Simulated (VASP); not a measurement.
# KBr (Fm-3m) in VASP: notebook

Aim: see how the results for KBr move with the level of theory and the settings. Levels: PBE-based global hybrid with 5 % exact exchange, PBE-based global hybrid with 20 % exact exchange. Tasks: single point.

Program: VASP 6.6.1. These are calculated values, not measurements. Logs are shortened: lines on timing, memory, paths and dates and some standing lists are left out, and cuts for length are marked.

### Step 1. The cell of the first run

It takes space group Fm-3m (No. 225, cubic). Conventional cell: a = 6.600 Å, b = 6.600 Å, c = 6.600 Å, α = 90.00°, β = 90.00°, γ = 90.00°. Within 4.3 Å of K (site symmetry m-3m) lie 6 Br at 3.30 Å. Br (site symmetry m-3m) has 6 K at 3.30 Å within 4.3 Å.

### Step 2. Single point, PBE-based global hybrid with 5 % exact exchange

POSCAR

```
KBr
1.0
    0.0000000000      3.3000000000      3.3000000000
    3.3000000000      0.0000000000      3.3000000000
    3.3000000000      3.3000000000      0.0000000000
K Br
1 1
Direct
    0.0000000000      0.0000000000      0.0000000000
    0.5000000000      0.5000000000      0.5000000000
```

INCAR.step1

```
PREC = Accurate
ENCUT = 400
EDIFF = 1E-5
ISMEAR = 0
SIGMA = 0.01
LREAL = False
LASPH = True
NELM = 120
ALGO = Normal
ISIF = 2
LWAVE = True
LCHARG = False
GGA = PE
NBANDS = 15
GGA_COMPAT = False
```

INCAR.step2

```
PREC = Accurate
ENCUT = 400
EDIFF = 1E-6
ISMEAR = 0
SIGMA = 0.01
LREAL = False
LASPH = True
NELM = 120
ALGO = Normal
ISIF = 2
LWAVE = False
LCHARG = False
GGA = PE
LHFCALC = True
AEXX = 0.05
PRECFOCK = Normal
ISTART = 1
NBANDS = 15
GGA_COMPAT = False
```

KPOINTS

```
regular mesh
0
Gamma
  3 3 3
```

Potentials or basis: VASP PAW PBE potentials, release 64 (K_sv, Br).

Run with:

```console
$ cat potpaw_PBE.64/K_sv/POTCAR potpaw_PBE.64/Br/POTCAR > POTCAR
$ cp INCAR.step1 INCAR
$ mpirun -np 1 vasp_std > vasp.out
$ cp INCAR.step2 INCAR
$ mpirun -np 1 vasp_std > vasp.out
```

OUTCAR:

```text
PREC = Accurate
   ENCUT = 400
   EDIFF = 1E-6
   ISMEAR = 0
   LREAL = False
   LASPH = True
   NELM = 120
   ISIF = 2
   GGA = PE
   LHFCALC = True
   AEXX = 0.05
   PRECFOCK = Normal
   ISTART = 1

 ion  position               nearest neighbor table
   1  0.000  0.000  0.000-   2 3.30   2 3.30   2 3.30   2 3.30   2 3.30   2 3.30
   2  0.500  0.500  0.500-   1 3.30   1 3.30   1 3.30   1 3.30   1 3.30   1 3.30

  LATTYP: Found a face centered cubic cell.
 ALAT       =     6.6000000000

  Lattice vectors:

 A1 = (   0.0000000000,   3.3000000000,   3.3000000000)
 A2 = (   3.3000000000,   0.0000000000,   3.3000000000)
 A3 = (   3.3000000000,   3.3000000000,   0.0000000000)

Analysis of symmetry for initial positions (statically):
=====================================================================
 Subroutine PRICEL returns:
 Original cell was already a primitive cell.

 Routine SETGRP: Setting up the symmetry group for a
 face centered cubic supercell.

 Subroutine GETGRP returns: Found 48 space group operations
 (whereof 48 operations were pure point group operations)
 out of a pool of 48 trial point group operations.

The static configuration has the point symmetry O_h .

Analysis of symmetry for dynamics (positions and initial velocities):
=====================================================================
 Subroutine PRICEL returns:
 Original cell was already a primitive cell.

 Routine SETGRP: Setting up the symmetry group for a
 face centered cubic supercell.

 Subroutine GETGRP returns: Found 48 space group operations
 (whereof 48 operations were pure point group operations)
 out of a pool of 48 trial point group operations.

The dynamic configuration has the point symmetry O_h .

 Subroutine INISYM returns: Found 48 space group operations
 (whereof 48 operations are pure point group operations),
 and found     1 'primitive' translations

----------------------------------------------------------------------------------------

                                     Primitive cell

  volume of cell :      71.8740

  direct lattice vectors                    reciprocal lattice vectors
     0.000000000  3.300000000  3.300000000    -0.151515152  0.151515152  0.151515152
     3.300000000  0.000000000  3.300000000     0.151515152 -0.151515152  0.151515152
     3.300000000  3.300000000  0.000000000     0.151515152  0.151515152 -0.151515152

  length of vectors
     4.666904756  4.666904756  4.666904756     0.262431941  0.262431941  0.262431941

  position of ions in fractional coordinates (direct lattice)
     0.000000000  0.000000000  0.000000000
     0.500000000  0.500000000  0.500000000

  ion indices of the primitive-cell ions
   primitive index   ion index
                 1           1
                 2           2

----------------------------------------------------------------------------------------

 KPOINTS: regular mesh

Automatic generation of k-mesh.
 Grid dimensions read from file:
 generate k-points for:    3    3    3

 Generating k-lattice:

  Cartesian coordinates                     Fractional coordinates (reciprocal lattice)
    -0.050505051  0.050505051  0.050505051     0.333333333  0.000000000  0.000000000
     0.050505051 -0.050505051  0.050505051     0.000000000  0.333333333  0.000000000
     0.050505051  0.050505051 -0.050505051     0.000000000  0.000000000  0.333333333

  Length of vectors
     0.087477314  0.087477314  0.087477314

  Shift w.r.t. Gamma in fractional coordinates (k-lattice)
     0.000000000  0.000000000  0.000000000

 Subroutine IBZKPT returns following result:
 ===========================================

 Found      4 irreducible k-points:

 Following reciprocal coordinates:
            Coordinates               Weight
  0.000000  0.000000  0.000000      1.000000
  0.333333  0.000000  0.000000      8.000000
  0.333333  0.333333  0.000000      6.000000
 -0.333333  0.333333  0.000000     12.000000
   k-points           NKPTS =      4   k-points in BZ     NKDIM =     27   number of bands    NBANDS=     15
   number of dos      NEDOS =    301   number of ions     NIONS =      2
   total plane-waves  NPLWV =  27000
   dimension x,y,z NGX =    30 NGY =   30 NGZ =   30
   dimension x,y,z NGXF=    60 NGYF=   60 NGZF=   60
   ions per type =               1   1
   NGX,Y,Z   is equivalent  to a cutoff of  10.69, 10.69, 10.69 a.u.
   NGXF,Y,Z  is equivalent  to a cutoff of  21.37, 21.37, 21.37 a.u.
 SYSTEM =  unknown system
   PREC   = accura    normal or accurate (medium, high low for compatibility)
   ISTART =      1    job   : 0-new  1-cont  2-samecut
   ICHARG =      0    charge: 1-file 2-atom 10-const
   ISPIN  =      1    spin polarized calculation?
   LNONCOLLINEAR =      F non collinear calculations
   LSORBIT =      F    spin-orbit coupling
   LASPH  =      T    aspherical Exc in radial PAW
   ENCUT  =  400.0 eV  29.40 Ry    5.42 a.u.   7.61  7.61  7.61*2*pi/ulx,y,z
   NELM   =    120;   NELMIN=  2; NELMDL=  0     # of ELM steps
   EDIFF  = 0.1E-05   stopping-criterion for ELM
   LREAL  =      F    real-space projection
   EDIFFG = 0.1E-04   stopping-criterion for IOM
   NSW    =      0    number of steps for IOM
   IBRION =     -1    ionic relax: 0-MD 1-quasi-New 2-CG
   NFREE  =      0    steps in history (QN), initial steepest desc. (CG)
   ISIF   =      2    stress and relaxation
   ISYM   =      3    0-nonsym 1-usesym 2-fastsym
   POTIM  = 0.5000    time-step for ionic-motion
   TEBEG  =    0.0;   TEEND  =   0.0 temperature during run
   PSTRESS=    0.0 pullay stress
   NELECT =      16.0000    total number of electrons
   NUPDOWN=      -1.0000    fix difference up-down
   EMIN   =  10.00;   EMAX   =-10.00  energy-range for DOS
   EFERMI =   0.00;   METHOD = LEGACY
   ISMEAR =     0;   SIGMA  =   0.01  broadening in eV -4-tet -1-fermi 0-gaus
   EFERMI_NEDOS =   21; number of points for ismear=-14 and -15
   IALGO  =     38    algorithm
   IMIX   =      1    mixing-type and parameters
     AMIX     =   0.40;   BMIX     =  1.00
     AMIX_MAG =   1.60;   BMIX_MAG =  1.00
  volume/ion in A,a.u.               =      35.94       242.51
  Fermi-wavevector in a.u.,A,eV,Ry     =   0.992181  1.874950 13.393889  0.984423
  Thomas-Fermi vector in A             =   2.123975
   LORBIT       =      0    0 simple, 1 ext, 2 COOP (PROOUT), +10 PAW based schemes
   GGA     = PE    functional components
   LHFCALC =     T    Hartree Fock is set to
   PRECFOCK=normal    Normal, Fast or Accurate (Low or Medium for compatibility)
   ENCUT4O =  -1.0   cutoff for four orbital integrals eV
   NKREDX  =     1    reduce k-point grid by
   NKREDY  =     1    reduce k-point grid by
   NKREDZ  =     1    reduce k-point grid by
   AEXX    =    0.0500 exact exchange contribution
   HFSCREEN=    0.0000 screening length (either q_TF or 0.3 A-1)
   HFSCREENC=   0.0000 screening length for correlation (either q_TF or 0.3 A-1)
   ENCUTFOCK=  -1.0 apply spherical cutoff to Coloumb kernel
   IVDW    =     0    specifies the selected vdW correction
   LEPSILON=     F    determine dielectric tensor
   LRPA    =     F    only Hartree local field effects (RPA)
 non-spin polarized calculation
 Gauss-broadening in eV      SIGMA  =   0.01
  energy-cutoff  :      400.00
  volume of cell :       71.87
 maximum number of plane-waves:      1308
 NGX is ok and might be reduce to    30

 number of electron      16.0000002 magnetization

 Free energy of the ion-electron system (eV)
  ---------------------------------------------------
  ext. energy  EPLUGINS =         0.00000000
  ---------------------------------------------------
  free energy    TOTEN  =        -6.50570171 eV

  energy without entropy =       -6.50570171  energy(sigma->0) =       -6.50570171

 E-fermi :  -1.9347     XC(G=0):  -7.0558

 val. band max:       -1.9888207184   @ k =   0.0000   0.0000   0.0000
 cond. band min:       2.8224828455   @ k =   0.0000   0.0000   0.0000
 fundamental gap:      4.8113035639
 Fermi energy:        -1.9346880249

 k-point     1 :       0.0000    0.0000    0.0000
  band No.  band energies     occupation
      1     -30.2210      2.00000
      2     -14.4929      2.00000
      3     -13.4253      2.00000
      4     -13.4253      2.00000
      5     -13.4253      2.00000
      6      -1.9888      2.00000
      7      -1.9888      2.00000
      8      -1.9888      2.00000
      9       2.8225      0.00000
     10       6.0403      0.00000
     11       6.0403      0.00000
     12       6.0403      0.00000
     13       6.8893      0.00000
     14       6.8893      0.00000
     15       9.9870      0.00000

 k-point     2 :       0.3333    0.0000    0.0000
  band No.  band energies     occupation
      1     -30.2168      2.00000
      2     -14.6319      2.00000
      3     -13.4292      2.00000
      4     -13.4292      2.00000
      5     -13.2301      2.00000
      6      -2.9380      2.00000
      7      -2.2458      2.00000
      8      -2.2458      2.00000
      9       4.5930      0.00000
     10       6.1433      0.00000
     11       7.2489      0.00000
     12       7.2489      0.00000
     13       8.1599      0.00000
     14       8.1599      0.00000
     15       9.9816      0.00000

 k-point     3 :       0.3333    0.3333    0.0000
  band No.  band energies     occupation
      1     -30.2155      2.00000
      2     -14.4957      2.00000
      3     -13.4524      2.00000
      4     -13.4524      2.00000
      5     -13.3871      2.00000
      6      -2.8198      2.00000
      7      -2.2209      2.00000
      8      -2.2209      2.00000
      9       4.5749      0.00000
     10       4.9618      0.00000
     11       7.5681      0.00000
     12       8.0204      0.00000
     13       8.4219      0.00000
     14       8.4219      0.00000
     15       9.3447      0.00000

 k-point     4 :      -0.3333    0.3333    0.0000
  band No.  band energies     occupation
      1     -30.2141      2.00000
      2     -14.5409      2.00000
      3     -13.4900      2.00000
      4     -13.4430      2.00000
      5     -13.2983      2.00000
      6      -2.7938      2.00000
      7      -2.6094      2.00000
      8      -2.3383      2.00000
      9       5.3775      0.00000
     10       6.4766      0.00000
     11       6.9758      0.00000
     12       7.5844      0.00000
     13       8.2809      0.00000
     14       8.9304      0.00000
     15       9.9299      0.00000

------------------------ aborting loop because EDIFF is reached ----------------------------------------

  FORCE on cell =-STRESS in cart. coord.  units (eV):
  Direction    XX          YY          ZZ          XY          YZ          ZX
  --------------------------------------------------------------------------------------
  -------------------------------------------------------------------------------------
  Total        0.3129243      0.3129243      0.3129243      0.0000000      0.0000000      0.0000000
  in kB        6.9755435      6.9755435      6.9755435      0.0000000      0.0000000      0.0000000
  external PRESSURE =       6.9755435 kB  Pullay stress =       0.0000000 kB

 VOLUME and BASIS-vectors are now :
 -----------------------------------------------------------------------------
  energy-cutoff  :      400.00
  volume of cell :       71.87
      direct lattice vectors                 reciprocal lattice vectors
     0.000000000  3.300000000  3.300000000    -0.151515152  0.151515152  0.151515152
     3.300000000  0.000000000  3.300000000     0.151515152 -0.151515152  0.151515152
     3.300000000  3.300000000  0.000000000     0.151515152  0.151515152 -0.151515152

 POSITION                                       TOTAL-FORCE (eV/Angst)
 -----------------------------------------------------------------------------------
      0.00000      0.00000      0.00000         0.000000     -0.000000     -0.000000
      3.30000      3.30000      3.30000        -0.000000      0.000000      0.000000
 -----------------------------------------------------------------------------------
    total drift:                               -0.000000     -0.000000     -0.000000

  FREE ENERGIE OF THE ION-ELECTRON SYSTEM (eV)
  ---------------------------------------------------
  free  energy   TOTEN  =        -6.5057017104 eV

  energy  without entropy=       -6.5057017104  energy(sigma->0) =       -6.50570171
```

Wall time 45 s (1 thread of Intel Xeon 8481C, shared host); peak memory 0.16 GiB.

Results:

```
Free energy            : -6.5057 eV
Pressure               : 0.7 GPa
Band gap on the k mesh : 4.81 eV
```

Levels at points of the mesh, in eV from the valence-band top:
```csv
k point,band 4,band 5,band 6,band 7,band 8,band 9,band 10,band 11,band 12,band 13
"(0.00, 0.00, 0.00)",-11.44,-11.44,0.00,0.00,0.00,4.81,8.03,8.03,8.03,8.88
```

Caveat: the k points lie up to 0.55 Å⁻¹ apart; the PAW data sets were made with another functional, which shifts forces and pressure a little.

### Step 3. Single point, PBE-based global hybrid with 20 % exact exchange

POSCAR is that of step 2.

INCAR.step1

```
SYSTEM = KBr
  ALGO = Normal
  EDIFF = 1E-5
  ENCUT = 400
  GGA = PE
  GGA_COMPAT = .FALSE.
  ISIF = 2
  ISMEAR = 0
  LASPH = .TRUE.
  LCHARG = .FALSE.
  LREAL = .FALSE.
  LWAVE = .TRUE.
  NBANDS = 15
  NELM = 120
  PREC = Accurate
  SIGMA = 0.01
```

INCAR.step2

```
SYSTEM = KBr
  AEXX = 0.2
  ALGO = Normal
  EDIFF = 1E-6
  ENCUT = 400
  GGA = PE
  GGA_COMPAT = .FALSE.
  ISIF = 2
  ISMEAR = 0
  ISTART = 1
  LASPH = .TRUE.
  LCHARG = .FALSE.
  LHFCALC = .TRUE.
  LREAL = .FALSE.
  LWAVE = .FALSE.
  NBANDS = 15
  NELM = 120
  PREC = Accurate
  PRECFOCK = Normal
  SIGMA = 0.01
```

KPOINTS

```
k-points
0
G
  3 3 3
  0 0 0
```

Potentials or basis: VASP PAW PBE potentials, release 64 (K_sv, Br).

Run with:

```console
$ cat potpaw_PBE.64/K_sv/POTCAR potpaw_PBE.64/Br/POTCAR > POTCAR
$ cp INCAR.step1 INCAR
$ mpirun -np 1 vasp_std > vasp.out
$ cp INCAR.step2 INCAR
$ mpirun -np 1 vasp_std > vasp.out
```

Run time: 65 s. Hardware: 1 thread of Intel Xeon 8481C, shared host; peak memory 0.16 GiB.

The run converged. Its results:

| Quantity | Value |
| --- | --- |
| Free energy | -7.4063 eV |
| Pressure | 0.5 GPa |
| Band gap on the k mesh | 5.97 eV |

Levels at points of the mesh, in eV from the valence-band top:
```
           k point  band 5  band 6  band 7  band 8  band 9  band 10  band 11  band 12
(0.00, 0.00, 0.00)  -11.94    0.00    0.00    0.00    5.97     9.32     9.32     9.32
```

Caveat: the k points lie up to 0.55 Å⁻¹ apart; the PAW data sets were made with another functional, which shifts forces and pressure a little.
